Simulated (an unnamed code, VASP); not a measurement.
# One calculation of ZnAu, two programs

```
CELL_PARAMETERS angstrom
3.19304 0.00000 0.00000
0.00000 3.19304 0.00000
0.00000 0.00000 3.19304
ATOMIC_POSITIONS crystal
Zn 0.50000 0.50000 0.50000
Au 0.00000 0.00000 0.00000
```

Alike in both runs: task relaxation of cell and atoms; functional PBE; k mesh 14 × 14 × 14; occupations gaussian, width 0.1 eV; no spin polarisation.

```csv
,VASP,unnamed code
version,VASP 6.6.1,unnamed code
potentials or method,"VASP PAW PBE potentials, release 64 (Zn, Au), cutoff 600 eV","scalar-relativistic, plane waves, PAW"
valence electrons in the cell,23,31
```

The unnamed code gave:

| Item | Value |
| --- | --- |
| gap on the k mesh at the Fermi level, each at its own relaxed structure (eV) | none |
| relaxed volume (Å³/atom) | 16.18 |
| relaxed cell length with the largest relative difference (Å) | 3.187 |

Question: What did VASP give for the same quantities?

Answer: gap on the k mesh at the Fermi level, each at its own relaxed structure (eV): none; relaxed volume (Å³/atom): 16.20; relaxed cell length with the largest relative difference (Å): 3.188.

A gap of «none» marks a metal or a gap that the smearing closes. VASP's potentials hold 23 valence electrons a cell and the unnamed code's 31, so a difference there can come from the potentials and not from the codes.

Neither program's run includes spin-orbit coupling.
